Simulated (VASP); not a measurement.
Ti4PdS8, 13 atoms in the cell. The cell holds a slab with vacuum, 13 atoms: a = 6.820 Å, b = 6.820 Å, c = 14.900 Å, α = 90.00°, β = 90.00°, γ = 120.00°. 

| Item | Value |
| --- | --- |
| Program | VASP 6.6.1 |
| Task | single point |
| Functional | PBEsol |
| Potentials or basis | VASP PAW PBE potentials, release 64 (Ti_sv, S, Pd) |
| Cutoff | 400 eV |
| k mesh | 4 × 4 × 1 |
| Occupations | gaussian, width 0.15 eV |
| Spin | no spin polarisation |
| Dipole correction | no |
| Further INCAR settings | ALGO = Normal; EDIFF = 1e-06; NBANDS = 65; NELMDL = -8 |

Potentials or basis: VASP PAW PBE potentials, release 64 (Ti_sv, S, Pd).

Command:

```console
$ cat potpaw_PBE.64/Ti_sv/POTCAR potpaw_PBE.64/S/POTCAR potpaw_PBE.64/Pd/POTCAR > POTCAR
$ mpirun -np 1 vasp_std > vasp.out
```

Hardware: 1 thread of Oxide Virtual Turin-like Processor, on a shared host.

Task: How long does it take, and how much memory?

Result: It took 19 min on 1 thread of Oxide Virtual Turin-like Processor, on a shared host, peak memory 0.56 GiB. Counts: scf iterations 32, k points 10.
